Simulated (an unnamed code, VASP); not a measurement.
**K2S: VASP beside the unnamed code**

```
K S
1.0
     0.00000    3.70694    3.70694
     3.70694    0.00000    3.70694
     3.70694    3.70694    0.00000
K S
2 1
Direct
  0.75000 0.75000 0.75000
  0.25000 0.25000 0.25000
  0.00000 0.00000 0.00000
```

Alike in both runs: task single point; functional LDA; k mesh 4 × 4 × 4; occupations gaussian, width 0.1 eV; no spin polarisation.

|  | VASP | unnamed code |
| --- | --- | --- |
| version | VASP 6.6.1 | unnamed code |
| potentials or method | VASP PAW LDA potentials, release 64 (K_sv, S) | scalar-relativistic, plane waves, PAW |
| plane-wave cutoff (eV) | 500 | 420 |
| valence electrons in the cell | 24 | 24 |

|  | VASP | unnamed code | unnamed code less VASP |
| --- | --- | --- | --- |
| gap on the k mesh at the Fermi level (eV) | 2.10 | 2.10 | -0.006 |
| least direct gap on the mesh (eV) | 2.31 | 2.30 | -0.006 |
| pressure (GPa) | -1.7 | -1.8 | -0.04 |

The unnamed code warns that its potentials were made for another functional, while VASP's fit it. LDA's correlation is that of Perdew and Zunger in VASP and of Perdew and Wang (1992) in the unnamed code.

Run times:

|  | VASP | unnamed code |
| --- | --- | --- |
| wall time | not given | 0.64 s |
| run on | 1 core | 2 threads |
| processor | AMD EPYC 7R13 (Zen 3) | Arm Neoverse V1 |
| launch command | `mpirun -np 1 vasp_std > vasp.out` | `dft run input.yaml --threads 2 --pin off --max-ram 5120MiB --backend cpu --events-out ev --progress --plain --runs-dir out` |

Each time is that of a single run on a host shared with other jobs, which can slow it. A time includes anything else that the run computed. The unnamed code was a development build.
